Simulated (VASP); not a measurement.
Wanted: the native input for a VASP 6.6.1 run.

```
Task                   : single point
Functional             : PBE
Potentials or basis    : VASP PAW PBE potentials, release 64 (P, In_d)
Cutoff                 : 400 eV
k mesh                 : 8 × 4 × 1
Occupations            : gaussian, width 0.1 eV
Spin                   : no spin polarisation
Dipole correction      : yes
Further INCAR settings : ALGO = Normal; EDIFF = 1e-06; NBANDS = 66; NELMDL = -8
```

The structure of InP lies in POSCAR:

```
InP
1.0
    4.2144047896      0.0000000000      0.0000000000
    0.0000000000      8.4288095792      0.0000000000
    0.0000000000      0.0000000000     31.3236795114
P In
6 6
Direct
   -0.0034625486      0.0866318391      0.2536105290
   -0.0035769852      0.8303731050      0.2535879000
    0.4964662880     -0.0415817261      0.3541720197
    0.4964619765      0.4584306940      0.3337771538
   -0.0035580773      0.6919355928      0.4388631333
   -0.0035661445      0.2252026963      0.4389030823
    0.4963982975      0.7387213669      0.2965282950
    0.4965494156      0.1781116592      0.2965542722
   -0.0035424273      0.4584677039      0.3833060396
   -0.0035333473     -0.0413682265      0.3986402295
    0.4964409345      0.2581052796      0.4855988515
    0.4964345681      0.6597640068      0.4855767556
```

The input as run:

INCAR

```
ALGO     = Normal         # electronic algorithm
DIPOL    = 0.5 0.5 0.368
EDIFF    = 1E-6           # SCF threshold, eV
ENCUT    = 400            # plane-wave cutoff, eV
GGA      = PE             # functional
GGA_COMPAT= F            
IDIPOL   = 3            
ISIF     = 2              # what is computed and relaxed
ISMEAR   = 0              # smearing method
LASPH    = T              # aspherical terms in the spheres
LCHARG   = T              # write CHGCAR
LDIPOL   = T            
LELF     = T              # ELF
LREAL    = F              # projectors in reciprocal space
LVACPOTAV= T            
LVHAR    = T            
LWAVE    = F              # write WAVECAR
NBANDS   = 66             # bands
NELM     = 120            # most SCF steps
NELMDL   = -8           
PREC     = Accurate       # precision mode
SIGMA    = 0.1            # smearing width, eV
```

KPOINTS

```
k-points
0
Gamma
  8 4 1
```

Potentials or basis: VASP PAW PBE potentials, release 64 (P, In_d).

Launch:

```sh
$ cat potpaw_PBE.64/P/POTCAR potpaw_PBE.64/In_d/POTCAR > POTCAR
$ mpirun -np 1 vasp_std > vasp.out
```

It gave:

```json
{"Largest force": "0.760 eV/Å", "Band gap on the k mesh": "zero (bands 54 and 55 overlap by 0.25 eV)"}
```

Caveat: spin-orbit coupling is left out, which moves the levels of the heavy elements.

Wall time 80 min on 1 thread of Oxide Virtual Turin-like Processor, with other jobs on the host, peak memory 1.1 GiB.
